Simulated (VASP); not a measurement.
Write the native input for VASP 6.6.1 that does the following.

```yaml
Task: single point
Functional: LDA
Potentials_or_basis: VASP PAW LDA potentials, release 64 (Si, C)
Cutoff: 600 eV
k_mesh: 10 × 6 × 10
Occupations: gaussian, width 0.02 eV
Spin: no spin polarisation
Dipole_correction: no
Further_INCAR_settings: ALGO = Normal; EDIFF = 1e-06; NBANDS = 16
```

The structure of SiC lies in POSCAR:

```
SiC
1.0
    3.0611126101      0.0000000000      0.0000000000
    0.0000000000      4.3290669213      0.0000000000
    0.0000000000      0.0000000000      3.0611126101
Si C
2 2
Direct
    0.0000000000      0.0000000000      0.0000000000
    0.5000000000      0.5000000000      0.5000023000
    0.5000000000      0.2500000000      0.0000000000
    1.0000000000      0.7500000000      0.5000023000
```

These files were run (other wordings do the same):

INCAR

```
SYSTEM = SiC
PREC = Accurate ; ENCUT = 600
EDIFF = 1E-6 ; ISMEAR = 0
SIGMA = 0.02 ; LREAL = .False.
LASPH = .True. ; NELM = 120
ALGO = Normal ; ISIF = 2
LWAVE = .False. ; LCHARG = .False.
NBANDS = 16 ; GGA_COMPAT = .False.
```

KPOINTS

```
Automatic mesh
0
Gamma
  10 6 10
  0 0 0
```

Potentials or basis: VASP PAW LDA potentials, release 64 (Si, C).

The run is started by

```console
$ cat potpaw_LDA.64/Si/POTCAR potpaw_LDA.64/C/POTCAR > POTCAR
$ mpirun -np 1 vasp_std > vasp.out
```

Results of the run:

```
Pressure               : 0.2 GPa
Band gap on the k mesh : 1.29 eV
```

Run time: 36 s on 1 thread of Intel Xeon 8481C, with other jobs on the host, peak memory 0.17 GiB.
